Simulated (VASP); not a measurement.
# Al3Ga5As8: single point with PBEsol

The system is Al3Ga5As8.

```
Ga Al As
1.0
    11.33102    0.00000    0.00000
     0.00000   11.33102    0.00000
     0.00000    0.00000   11.33102
Ga Al As
20 12 32
Direct
  0.00014 0.99978 0.00006
  0.99984 0.00019 0.50029
  0.00061 0.50020 0.49968
  0.50012 0.00039 0.00050
  0.50014 0.00078 0.49972
  0.49945 0.49970 0.00028
  0.50011 0.50014 0.50051
  0.25039 0.25060 0.50007
  0.25006 0.75034 0.00002
  0.24982 0.75028 0.50003
  0.75003 0.25007 0.50012
  0.75061 0.75071 0.49921
  0.25001 0.00014 0.75002
  0.25013 0.50040 0.25067
  0.25023 0.50029 0.75003
  0.74997 0.99974 0.25060
  0.00064 0.25018 0.74960
  0.00015 0.75010 0.25036
  0.49988 0.25021 0.25067
  0.49975 0.25019 0.75000
  0.99997 0.50016 0.99983
  0.24981 0.24983 0.99945
  0.75013 0.24946 0.99960
  0.74956 0.75011 0.99996
  0.24937 0.99983 0.24963
  0.74975 0.00023 0.74975
  0.74951 0.49969 0.24977
  0.74981 0.49969 0.74962
  0.99948 0.24974 0.24977
  0.99980 0.74966 0.74950
  0.49940 0.74951 0.24960
  0.49945 0.75026 0.74956
  0.12485 0.12521 0.12492
  0.12529 0.12523 0.62474
  0.12515 0.62510 0.12503
  0.12541 0.62491 0.62491
  0.62510 0.12515 0.12560
  0.62484 0.12558 0.62494
  0.62492 0.62501 0.12507
  0.62566 0.62573 0.62473
  0.37460 0.37479 0.12524
  0.37493 0.37516 0.62536
  0.37499 0.87530 0.12495
  0.37474 0.87566 0.62463
  0.87488 0.37507 0.12495
  0.87543 0.37492 0.62470
  0.87479 0.87482 0.12506
  0.87505 0.87525 0.62499
  0.37453 0.12498 0.37471
  0.37534 0.12484 0.87483
  0.37486 0.62495 0.37563
  0.37491 0.62495 0.87525
  0.87466 0.12488 0.37530
  0.87553 0.12483 0.87442
  0.87482 0.62476 0.37459
  0.87485 0.62516 0.87501
  0.12484 0.37474 0.37463
  0.12530 0.37555 0.87470
  0.12460 0.87496 0.37531
  0.12485 0.87473 0.87462
  0.62480 0.37499 0.37552
  0.62477 0.37496 0.87507
  0.62446 0.87472 0.37466
  0.62467 0.87534 0.87504
```

```yaml
Program: VASP 6.6.1
Task: single point
Functional: PBEsol
Potentials_or_basis: VASP PAW PBE potentials, release 64 (Ga_d, Al, As)
Cutoff: 520 eV
k_mesh: 1 × 1 × 1, shifted
Occupations: fermi-dirac, width 0.05 eV
Spin: no spin polarisation
Dipole_correction: no
Further_INCAR_settings: LREAL = Auto; ALGO = Normal; EDIFF = 1e-07; NBANDS = 266; ISYM = 0
```

- Pressure: 0.2 GPa
- Largest force: 0.050 eV/Å
- Band gap on the k mesh: 1.58 eV

Forces in eV/Å, atoms in the order of the input:
```
Ga  -0.001 -0.008 -0.005
Ga  -0.002 -0.004 -0.011
Ga  -0.009 -0.007  0.000
Ga   0.000  0.001 -0.017
Ga  -0.007 -0.001 -0.002
Ga   0.002 -0.002  0.011
Ga  -0.007 -0.005  0.011
Ga  -0.010 -0.008 -0.005
Ga  -0.009 -0.008  0.004
Ga  -0.005 -0.013  0.006
Ga  -0.012 -0.006  0.001
Ga  -0.006 -0.009  0.001
Ga  -0.008  0.008 -0.003
Ga  -0.003 -0.010 -0.015
Ga   0.001 -0.010 -0.015
Ga  -0.008 -0.001 -0.010
Ga   0.003 -0.003 -0.006
Ga  -0.009 -0.005 -0.013
Ga  -0.004 -0.005 -0.010
Ga  -0.001 -0.006 -0.010
Al  -0.003  0.002  0.006
Al   0.012  0.002 -0.008
Al   0.010  0.016  0.018
Al  -0.006  0.002 -0.015
Al  -0.002 -0.005  0.009
Al  -0.001  0.001  0.002
Al  -0.004 -0.008  0.010
Al   0.011  0.021  0.004
Al  -0.010 -0.002  0.007
Al   0.003 -0.002  0.001
Al  -0.003  0.002  0.006
Al   0.018  0.010  0.014
As  -0.016 -0.026 -0.016
As   0.002 -0.003  0.027
As   0.016  0.025  0.025
As  -0.005  0.009  0.001
As  -0.007 -0.013 -0.009
As   0.005 -0.008  0.007
As  -0.023 -0.020 -0.022
As  -0.027 -0.015 -0.018
As   0.029  0.027  0.016
As   0.018  0.015 -0.004
As  -0.015 -0.023 -0.013
As  -0.006 -0.013 -0.008
As  -0.009 -0.017 -0.013
As  -0.011  0.002  0.005
As   0.029  0.030  0.027
As  -0.015 -0.011 -0.019
As   0.028  0.019  0.025
As  -0.012  0.008  0.008
As  -0.002  0.007 -0.021
As  -0.007  0.008 -0.015
As   0.013  0.004 -0.009
As   0.005  0.007  0.010
As   0.026  0.026  0.034
As  -0.012 -0.015 -0.014
As   0.025  0.023  0.028
As  -0.019 -0.031 -0.012
As   0.015  0.007 -0.013
As   0.022  0.029  0.030
As   0.010  0.002 -0.020
As  -0.016 -0.010 -0.011
As   0.030  0.027  0.026
As   0.002 -0.006  0.001
```

Levels at points of the mesh, in eV from the valence-band top:
| k point | band 226 | band 227 | band 228 | band 229 | band 230 | band 231 |
| --- | --- | --- | --- | --- | --- | --- |
| (0.25, 0.25, 0.25) | -0.42 | 0.00 | 0.00 | 1.58 | 1.80 | 1.88 |

It took 32 min on 4 MPI ranks on AMD EPYC 7R13 Processor (Zen 3), on a shared host, peak memory 0.53 GiB a rank.

Caveat: the PAW data sets were made with another functional, which shifts forces and pressure a little; a shifted mesh leaves out Γ, where band edges can lie. A k mesh can miss the band edges.
